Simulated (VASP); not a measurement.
A run of VASP 6.6.1:

File INCAR:

```
PREC = Accurate
ENCUT = 520
EDIFF = 1E-6
ISMEAR = 0
SIGMA = 0.05
LREAL = False
LASPH = True
NELM = 120
ALGO = Normal
ISIF = 2
LWAVE = False
LCHARG = True
LDIPOL = True
IDIPOL = 3
DIPOL = 0.5 0.5 0.372
GGA = PE
IVDW = 12
LELF = True
LVHAR = True
LVACPOTAV = True
NBANDS = 16
GGA_COMPAT = False
NELMDL = -8
```

The input KPOINTS:

```
Automatic mesh
0
Gamma
  9 9 1
```

File POSCAR:

```
AlN
1.0
    3.1210849907      0.0000000000      0.0000000000
   -1.5605424954      2.7029388893      0.0000000000
    0.0000000000      0.0000000000     17.5000000000
Al N
2 2
Direct
    0.3333333333      0.6666666667      0.2571428571
    0.8888888889      0.1111111111      0.4868571429
    0.6666666667      0.3333333333      0.2571428571
    0.5555555556      0.4444444444      0.4868571429
```

Potentials or basis: VASP PAW PBE potentials, release 64 (Al, N).

Command:

```sh
$ cat potpaw_PBE.64/Al/POTCAR potpaw_PBE.64/N/POTCAR > POTCAR
$ mpirun -np 1 vasp_std > vasp.out
```

Hardware: 1 thread of Intel(R) Xeon(R) 6975P-C (Granite Rapids), on a shared host.

Question: How long does it take, and how much memory?

Answer: Run time: 46 s on 1 thread of Intel(R) Xeon(R) 6975P-C (Granite Rapids) (shared host), peak memory 0.28 GiB. Counts: scf iterations 23, k points 25.
